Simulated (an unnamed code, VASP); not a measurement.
**C19O in VASP and in the unnamed code**

```
C O
1.0
     7.39800    0.00000    0.00000
    -3.69900    6.40686    0.00000
     0.00000    0.00000   12.00000
C O
19 1
Cartesian
  0.0114 0.0128 0.8879
  1.2382 0.7211 0.8857
  -1.2123 2.1359 0.8877
  0.0114 2.8428 0.8877
  -2.4608 4.2703 0.8870
  -1.2125 4.9908 0.8857
  2.4863 0.0005 0.8841
  3.7108 0.7071 0.8863
  1.2384 2.1346 0.8875
  2.4866 2.8553 0.8877
  0.0118 4.2843 0.8877
  1.2381 4.9926 0.8882
  4.9372 -0.0014 0.8878
  6.1853 0.7196 0.8881
  3.7104 2.1485 0.8870
  4.9375 2.8566 0.8877
  2.4863 4.2718 0.8885
  3.7104 4.9784 0.8882
  -0.4168 5.8365 3.7125
  -1.3089 6.1288 4.3369
```

Alike in both runs: functional LDA; k mesh 2 × 2 × 1; occupations gaussian, width 0.05 eV; no spin polarisation.

The unnamed code relaxed the structure, and its values are those at the end. VASP's run is a single point on that final structure, the one shown.

|  | VASP | unnamed code |
| --- | --- | --- |
| version | VASP 6.6.1 | unnamed code |
| potentials or method | VASP PAW LDA potentials, release 64 (C_h, O_h) | scalar-relativistic, plane waves, PAW |
| plane-wave cutoff (eV) | 1000 | 420 |
| valence electrons in the cell | 82 | 82 |

VASP gave:

* rms of the force components (eV/Å): 0.044

Which values does the unnamed code return?

rms of the force components (eV/Å): 0.007.

LDA's correlation is that of Perdew and Zunger in VASP and of Perdew and Wang (1992) in the unnamed code.

The k mesh is coarse, so the values compare programs but aren't converged.

Time and hardware:

- unnamed code: 133 s of wall time on 1 thread of an Intel Xeon Platinum 8488C (Sapphire Rapids), started by `dft run input.yaml --threads 1 --pin off --max-ram 3072MiB --backend cpu --events-out ev --progress --plain --runs-dir out`.

Each time is that of a single run on a shared host, so it is rough. The unnamed code's time covers its whole relaxation, of 35 steps. The unnamed code was a development build. These times show the scale of the cost.
